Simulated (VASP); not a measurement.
# WS2 (P6_3/mmc) in VASP: further runs

Runs on WS2. Level: PBEsol+D3(BJ). Tasks: single point.

Everything below comes from runs of VASP 6.6.1. Logs are shortened: lines on timing, memory, paths and dates and some standing lists are left out, and cuts for length are marked.

## (1) The cell of the first run

The structure is hexagonal, space group P6_3/mmc (No. 194). The conventional cell has a = 3.146 Å, b = 3.146 Å, c = 11.735 Å, α = 90.00°, β = 90.00°, γ = 120.00°. W (site symmetry -6m2) has 6 S at 2.39 Å and 6 W at 3.15 Å within 3.2 Å. S (site symmetry 3m) has 3 W at 2.39 Å and 10 S at 3.12 to 3.29 Å within 3.3 Å.

## (2) Single point, PBEsol+D3(BJ) (biaxial strain in the a-b plane: +1.0 %, then relaxed in part)

INCAR

```
SYSTEM = WS2
  PREC = Accurate
  ENCUT = 520
  EDIFF = 1E-6
  ISMEAR = 0
  SIGMA = 0.02
  LREAL = .False.
  LASPH = .True.
  NELM = 60
  ALGO = Normal
  ISIF = 2
  LWAVE = .False.
  LCHARG = .False.
  GGA = PS
  IVDW = 12
  NBANDS = 35
```

KPOINTS

```
regular mesh
0
Gamma
  12 12 4
  0 0 0
```

POSCAR

```
WS2
1.0
    3.1457373170      0.0000000000      0.0000000000
   -1.5728686585      2.7242884302      0.0000000000
    0.0000000000      0.0000000000     11.7347658293
W S
2 4
Direct
    0.3333333333      0.6666666667      0.7499961335
    0.6666666667      0.3333333333      0.2500038665
    0.3333333333      0.6666666667      0.1170061497
    0.6666666667      0.3333333333      0.6169986139
    0.3333333333      0.6666666667      0.3830013861
    0.6666666667      0.3333333333      0.8829938503
```

Potentials or basis: VASP PAW PBE potentials, release 64 (W_sv, S).

The run is started by

```console
> cat potpaw_PBE.64/W_sv/POTCAR potpaw_PBE.64/S/POTCAR > POTCAR
> mpirun -np 1 vasp_std > vasp.out
```

OUTCAR:

```text
SYSTEM = WS2
   PREC = Accurate
   ENCUT = 520
   EDIFF = 1E-6
   ISMEAR = 0
   LREAL = .False.
   LASPH = .True.
   NELM = 60
   ISIF = 2
   GGA = PS
   IVDW = 12
 IVDW          = 12

 ion  position               nearest neighbor table
   1  0.333  0.667  0.750-   4 2.39   4 2.39   4 2.39   6 2.39   6 2.39   6 2.39
   2  0.667  0.333  0.250-   5 2.39   5 2.39   5 2.39   3 2.39   3 2.39   3 2.39
   3  0.333  0.667  0.117-   2 2.39   2 2.39   2 2.39
   4  0.667  0.333  0.617-   1 2.39   1 2.39   1 2.39
   5  0.333  0.667  0.383-   2 2.39   2 2.39   2 2.39
   6  0.667  0.333  0.883-   1 2.39   1 2.39   1 2.39

  LATTYP: Found a hexagonal cell.
 ALAT       =     3.1457373170
 C/A-ratio  =     3.7303705449

  Lattice vectors:

 A1 = (   3.1457373170,   0.0000000000,   0.0000000000)
 A2 = (  -1.5728686585,   2.7242884302,   0.0000000000)
 A3 = (   0.0000000000,   0.0000000000,  11.7347658293)

Analysis of symmetry for initial positions (statically):
=====================================================================
 Subroutine PRICEL returns:
 Original cell was already a primitive cell.

 Routine SETGRP: Setting up the symmetry group for a
 hexagonal supercell.

 Subroutine GETGRP returns: Found 12 space group operations
 (whereof 12 operations were pure point group operations)
 out of a pool of 24 trial point group operations.

The static configuration has the point symmetry D_3d.

Analysis of symmetry for dynamics (positions and initial velocities):
=====================================================================
 Subroutine PRICEL returns:
 Original cell was already a primitive cell.

 Routine SETGRP: Setting up the symmetry group for a
 hexagonal supercell.

 Subroutine GETGRP returns: Found 12 space group operations
 (whereof 12 operations were pure point group operations)
 out of a pool of 24 trial point group operations.

The dynamic configuration has the point symmetry D_3d.

 Subroutine INISYM returns: Found 12 space group operations
 (whereof 12 operations are pure point group operations),
 and found     1 'primitive' translations

----------------------------------------------------------------------------------------

                                     Primitive cell

  volume of cell :     100.5657

  direct lattice vectors                    reciprocal lattice vectors
     3.145737317  0.000000000  0.000000000     0.317890497  0.183534164  0.000000000
    -1.572868659  2.724288430  0.000000000     0.000000000  0.367068328  0.000000000
     0.000000000  0.000000000 11.734765829     0.000000000  0.000000000  0.085216869

  length of vectors
     3.145737317  3.145737317 11.734765829     0.367068328  0.367068328  0.085216869

  position of ions in fractional coordinates (direct lattice)
     0.333333333  0.666666667  0.749996133
     0.666666667  0.333333333  0.250003867
     0.333333333  0.666666667  0.117006150
     0.666666667  0.333333333  0.616998614
     0.333333333  0.666666667  0.383001386
     0.666666667  0.333333333  0.882993850

  ion indices of the primitive-cell ions
   primitive index   ion index
                 1           1
                 2           2
                 3           3
                 4           4
                 5           5
                 6           6

----------------------------------------------------------------------------------------

 KPOINTS: regular mesh

Automatic generation of k-mesh.
 Grid dimensions read from file:
 generate k-points for:   12   12    4

 Generating k-lattice:

  Cartesian coordinates                     Fractional coordinates (reciprocal lattice)
     0.026490875  0.015294514  0.000000000     0.083333333 -0.000000000  0.000000000
     0.000000000  0.030589027  0.000000000     0.000000000  0.083333333  0.000000000
     0.000000000  0.000000000  0.021304217     0.000000000  0.000000000  0.250000000

  Length of vectors
     0.030589027  0.030589027  0.021304217

  Shift w.r.t. Gamma in fractional coordinates (k-lattice)
     0.000000000  0.000000000  0.000000000

 Subroutine IBZKPT returns following result:
 ===========================================

 Found     69 irreducible k-points:

 Following reciprocal coordinates:
            Coordinates               Weight
  0.000000  0.000000  0.000000      1.000000
  0.083333  0.000000  0.000000      6.000000
  0.166667  0.000000  0.000000      6.000000
  0.250000 -0.000000  0.000000      6.000000
  0.333333 -0.000000  0.000000      6.000000
  0.416667 -0.000000  0.000000      6.000000
[... 16 lines left out ...]
  0.166667  0.000000  0.250000      6.000000
  0.000000  0.166667  0.250000      6.000000
 [... further k-points ...]
   k-points           NKPTS =     69   k-points in BZ     NKDIM =     69   number of bands    NBANDS=     35
   number of dos      NEDOS =    301   number of ions     NIONS =      6
   total plane-waves  NPLWV =  51840
   dimension x,y,z NGX =    24 NGY =   24 NGZ =   90
   dimension x,y,z NGXF=    48 NGYF=   48 NGZF=  180
   ions per type =               2   4
   NGX,Y,Z   is equivalent  to a cutoff of  12.68, 12.68, 12.75 a.u.
   NGXF,Y,Z  is equivalent  to a cutoff of  25.37, 25.37, 25.50 a.u.
 SYSTEM =  WS2
   PREC   = accura    normal or accurate (medium, high low for compatibility)
   ISTART =      0    job   : 0-new  1-cont  2-samecut
   ICHARG =      2    charge: 1-file 2-atom 10-const
   ISPIN  =      1    spin polarized calculation?
   LNONCOLLINEAR =      F non collinear calculations
   LSORBIT =      F    spin-orbit coupling
   LASPH  =      T    aspherical Exc in radial PAW
   ENCUT  =  520.0 eV  38.22 Ry    6.18 a.u.   5.85  5.85 21.82*2*pi/ulx,y,z
   NELM   =     60;   NELMIN=  2; NELMDL= -5     # of ELM steps
   EDIFF  = 0.1E-05   stopping-criterion for ELM
   LREAL  =      F    real-space projection
   EDIFFG = 0.1E-04   stopping-criterion for IOM
   NSW    =      0    number of steps for IOM
   IBRION =     -1    ionic relax: 0-MD 1-quasi-New 2-CG
   NFREE  =      0    steps in history (QN), initial steepest desc. (CG)
   ISIF   =      2    stress and relaxation
   ISYM   =      2    0-nonsym 1-usesym 2-fastsym
   POTIM  = 0.5000    time-step for ionic-motion
   TEBEG  =    0.0;   TEEND  =   0.0 temperature during run
   PSTRESS=    0.0 pullay stress
   NELECT =      52.0000    total number of electrons
   NUPDOWN=      -1.0000    fix difference up-down
   EMIN   =  10.00;   EMAX   =-10.00  energy-range for DOS
   EFERMI =   0.00;   METHOD = LEGACY
   ISMEAR =     0;   SIGMA  =   0.02  broadening in eV -4-tet -1-fermi 0-gaus
   EFERMI_NEDOS =   21; number of points for ismear=-14 and -15
   IALGO  =     38    algorithm
   IMIX   =      4    mixing-type and parameters
     AMIX     =   0.40;   BMIX     =  1.00
     AMIX_MAG =   1.60;   BMIX_MAG =  1.00
  volume/ion in A,a.u.               =      16.76       113.11
  Fermi-wavevector in a.u.,A,eV,Ry     =   1.313992  2.483084 23.491468  1.726574
  Thomas-Fermi vector in A             =   2.444276
   LORBIT       =      0    0 simple, 1 ext, 2 COOP (PROOUT), +10 PAW based schemes
   GGA     = PS    functional components
   LHFCALC =     F    Hartree Fock is set to
   AEXX    =    0.0000 exact exchange contribution
   IVDW    =    12    specifies the selected vdW correction
   LEPSILON=     F    determine dielectric tensor
   LRPA    =     F    only Hartree local field effects (RPA)
 non-spin polarized calculation
 Gauss-broadening in eV      SIGMA  =   0.02
  energy-cutoff  :      520.00
  volume of cell :      100.57
 maximum number of plane-waves:      2730
   NGX = 11   NGY = 11   NGZ = 43

 number of electron      51.9999998 magnetization

 Free energy of the ion-electron system (eV)
  ---------------------------------------------------
  ext. energy  EPLUGINS =         0.00000000
  ---------------------------------------------------
  free energy    TOTEN  =       -50.47138661 eV

  energy without entropy =      -50.47138661  energy(sigma->0) =      -50.47138661

 E-fermi :   8.6200     XC(G=0): -11.4947

 val. band max:        8.3206926340   @ k =   0.0000   0.0000   0.0000
 cond. band min:       8.9990622634   @ k =   0.1667   0.1667   0.0000
 fundamental gap:      0.6783696293
 Fermi energy:         8.6200288169

 k-point     1 :       0.0000    0.0000    0.0000
  band No.  band energies     occupation
      1     -66.4265      2.00000
      2     -66.4265      2.00000
      3     -30.7074      2.00000
      4     -30.7073      2.00000
      5     -30.5182      2.00000
      6     -30.5182      2.00000
[... 27 lines left out ...]
     34      10.7754      0.00000
     35      12.8901      0.00000

 k-point     2 :       0.0833    0.0000    0.0000
  band No.  band energies     occupation
      1     -66.4251      2.00000
      2     -66.4251      2.00000
      3     -30.7026      2.00000
      4     -30.7025      2.00000
      5     -30.5445      2.00000
      6     -30.5445      2.00000
[... 27 lines left out ...]
     34      10.6865      0.00000
     35      13.4500      0.00000

 k-point     3 :       0.1667    0.0000    0.0000
  band No.  band energies     occupation
      1     -66.4215      2.00000
      2     -66.4214      2.00000
      3     -30.6896      2.00000
      4     -30.6894      2.00000
      5     -30.6158      2.00000
      6     -30.6158      2.00000
[... 27 lines left out ...]
     34      11.2669      0.00000
     35      14.6098      0.00000

 k-point     4 :       0.2500   -0.0000    0.0000
  band No.  band energies     occupation
      1     -66.4165      2.00000
      2     -66.4164      2.00000
      3     -30.7118      2.00000
      4     -30.7118      2.00000
      5     -30.6716      2.00000
      6     -30.6716      2.00000
[... 27 lines left out ...]
     34      11.8866      0.00000
     35      14.8775      0.00000

 k-point     5 :       0.3333   -0.0000    0.0000
  band No.  band energies     occupation
      1     -66.4115      2.00000
      2     -66.4114      2.00000
      3     -30.8063      2.00000
      4     -30.8063      2.00000
      5     -30.6537      2.00000
      6     -30.6536      2.00000
[... 638 lines left out ...]
 k-point    22 :       0.0000    0.0833    0.2500
  band No.  band energies     occupation
      1     -66.4251      2.00000
      2     -66.4251      2.00000
      3     -30.7026      2.00000
      4     -30.7025      2.00000
      5     -30.5445      2.00000
      6     -30.5445      2.00000
[... 27 lines left out ...]
     34      10.7025      0.00000
     35      13.4862      0.00000

 k-point    23 :       0.1667    0.0000    0.2500
  band No.  band energies     occupation
      1     -66.4215      2.00000
      2     -66.4215      2.00000
      3     -30.6895      2.00000
      4     -30.6895      2.00000
      5     -30.6158      2.00000
      6     -30.6158      2.00000
[... 27 lines left out ...]
     34      11.2470      0.00000
     35      14.6269      0.00000

 k-point    24 :       0.0000    0.1667    0.2500
  band No.  band energies     occupation
      1     -66.4215      2.00000
      2     -66.4215      2.00000
      3     -30.6895      2.00000
      4     -30.6895      2.00000
      5     -30.6158      2.00000
      6     -30.6158      2.00000
[... 27 lines left out ...]
     34      11.2470      0.00000
     35      14.6265      0.00000

 [... further k-points ...]

------------------------ aborting loop because EDIFF is reached ----------------------------------------

 Edisp (eV)   -2.45584

 E8    (eV) :    -1.5937

  FORCE on cell =-STRESS in cart. coord.  units (eV):
  Direction    XX          YY          ZZ          XY          YZ          ZX
  --------------------------------------------------------------------------------------
  -------------------------------------------------------------------------------------
  Total      -1.89408    -1.89408     0.11859     0.00000     0.00000     0.00000
  in kB     -30.17575   -30.17575     1.88933     0.00000     0.00000     0.00000
  external pressure =      -19.49 kB  Pullay stress =        0.00 kB

 VOLUME and BASIS-vectors are now :
 -----------------------------------------------------------------------------
  energy-cutoff  :      520.00
  volume of cell :      100.57
      direct lattice vectors                 reciprocal lattice vectors
     3.145737317  0.000000000  0.000000000     0.317890497  0.183534164  0.000000000
    -1.572868659  2.724288430  0.000000000     0.000000000  0.367068328  0.000000000
     0.000000000  0.000000000 11.734765829     0.000000000  0.000000000  0.085216869

 POSITION                                       TOTAL-FORCE (eV/Angst)
 -----------------------------------------------------------------------------------
     -0.00000      1.81619      8.80103        -0.000000      0.000000      0.000084
      1.57287      0.90810      2.93374         0.000000      0.000000     -0.000084
     -0.00000      1.81619      1.37304        -0.000000      0.000000     -0.018470
      1.57287      0.90810      7.24033         0.000000      0.000000     -0.018382
     -0.00000      1.81619      4.49443        -0.000000     -0.000000      0.018382
      1.57287      0.90810     10.36173        -0.000000      0.000000      0.018470
 -----------------------------------------------------------------------------------
    total drift:                                0.000000     -0.000000      0.000000

  FREE ENERGIE OF THE ION-ELECTRON SYSTEM (eV)
  ---------------------------------------------------
  free  energy   TOTEN  =       -52.9272245780 eV

  energy  without entropy=      -52.9272245780  energy(sigma->0) =      -52.92722458
```

Run time: 3.5 min. Hardware: 1 thread of AMD EPYC 7R13 (Zen 3), shared host; peak memory 0.32 GiB.

What came out:

| Item | Value |
| --- | --- |
| Free energy | -52.9272 eV |
| Pressure | -1.9 GPa |
| Largest force | 0.018 eV/Å |
| Band gap on the k mesh | 0.68 eV (least direct gap 1.78 eV) |
| Dispersion energy per atom | -0.409 eV |

Forces on the atoms (eV/Å):
```
W    0.000  0.000  0.000
W    0.000  0.000  0.000
S    0.000  0.000 -0.018
S    0.000  0.000 -0.018
S    0.000  0.000  0.018
S    0.000  0.000  0.018
```

Stress tensor (GPa, compression positive):
```
-3.02  0.00  0.00
 0.00 -3.02  0.00
 0.00  0.00  0.19
```

Caveat: the cell differs from its parent crystal (biaxial strain in the a-b plane: +1.0 %, then relaxed in part); the PAW data sets were made with another functional, which shifts forces and pressure a little; spin-orbit coupling is left out, which moves the levels of the heavy elements.

(Part 1 of 2 ends here.)
